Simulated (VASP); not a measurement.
# Ni: single point with r2SCAN

The system is Ni.

```
Ni
1.0
     2.44585    0.00000    0.00000
    -1.22292    2.11817    0.00000
     0.00000    0.00000    4.03435
Ni
2
Direct
  0.33333 0.66667 0.25000
  0.66667 0.33333 0.75000
```

* Program: VASP 6.6.1
* Task: single point
* Functional: r2SCAN
* Potentials or basis: VASP PAW PBE potentials, release 64 (Ni)
* Cutoff: 520 eV
* k mesh: 14 × 14 × 8
* Occupations: fermi-dirac, width 0.1 eV
* Spin: no spin polarisation

```
Pressure               : 0.6 GPa
Band gap on the k mesh : zero (band 10 reaches 9.69 eV, above the bottom of band 11 at 9.07 eV)
```

Stress tensor (GPa, compression positive):
```
0.67 0.00 0.00
0.00 0.67 0.00
0.00 0.00 0.53
```

Levels at points of the mesh, in eV from the Fermi level:
| k point | band 7 | band 8 | band 9 | band 10 | band 11 | band 12 | band 13 | band 14 |
| --- | --- | --- | --- | --- | --- | --- | --- | --- |
| (0.00, 0.00, 0.00) | -1.67 | -1.22 | -1.22 | -0.36 | -0.20 | -0.20 | 6.49 | 24.08 |
| (0.50, 0.00, 0.00) | -1.62 | -0.03 | -0.01 | 0.10 | 1.70 | 3.73 | 10.20 | 10.91 |
| (0.00, 0.00, 0.50) | -2.00 | -2.00 | -0.51 | -0.51 | -0.51 | -0.51 | 15.41 | 15.41 |
| (0.50, 0.00, 0.50) | -0.52 | -0.52 | 0.05 | 0.05 | 1.79 | 1.79 | 7.77 | 7.77 |

Run time: 120 s on 1 thread of Intel(R) Xeon(R) Platinum 8488C (Sapphire Rapids), on a shared host, peak memory 0.15 GiB.

Caveat: the PAW data sets were made with another functional, which shifts forces and pressure a little; the run has no spin polarisation. Spin polarisation is off, so any magnetic state and its effect on volume and gap are missing.
